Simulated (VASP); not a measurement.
## WSO: single point with HSE06

System: WSO, a slab with vacuum.

```
W O S
1.0
     3.03695    0.00000    0.00000
    -1.51847    2.63008    0.00000
     0.00000    0.00000   30.21242
W O S
1 1 1
Direct
  0.33333 0.66667 0.30307
  0.66667 0.33333 0.34081
  0.66667 0.33333 0.24980
```

This cell differs from its parent crystal: strain +1.5%.

```json
{
 "Program": "VASP 6.6.1",
 "Task": "single point",
 "Functional": "HSE06",
 "Potentials or basis": "VASP PAW PBE potentials, release 64 (W_sv, O, S)",
 "Cutoff": "520 eV",
 "k mesh": "6 × 6 × 1",
 "Occupations": "gaussian, width 0.01 eV",
 "Spin": "no spin polarisation",
 "Dipole correction": "yes",
 "Grid for exact exchange (PRECFOCK)": "Normal",
 "Further INCAR settings": "ALGO = Normal; EDIFF = 1e-06; NBANDS = 20",
 "Share of exact exchange": "0.25",
 "Screening parameter": "0.2079 1/Å"
}
```

- Largest force: 0.283 eV/Å
- Band gap on the k mesh: 1.77 eV (least direct gap 2.94 eV)

Forces in eV/Å, atoms in the order of the input:
```
W    0.000  0.000 -0.100
O    0.000  0.000 -0.183
S    0.000  0.000  0.283
```

Levels at points of the mesh, in eV from the valence-band top:
```csv
k point,band 9,band 10,band 11,band 12,band 13,band 14,band 15,band 16,band 17,band 18
"(0.00, 0.00, 0.00)",-6.16,-4.00,-2.81,-2.81,0.00,2.95,2.95,3.46,3.46,4.31
"(0.50, 0.00, 0.00)",-6.14,-6.03,-3.55,-2.99,-1.67,3.08,3.40,4.20,5.48,6.89
```

It took 35 min on 1 thread of AMD EPYC 7R13 Processor (Zen 3), on a shared host, peak memory 0.5 GiB.

Caveat: the cell differs from its parent crystal (strain +1.5%); the PAW data sets were made with another functional, which shifts forces and pressure a little; spin-orbit coupling is left out, which moves the levels of the heavy elements.
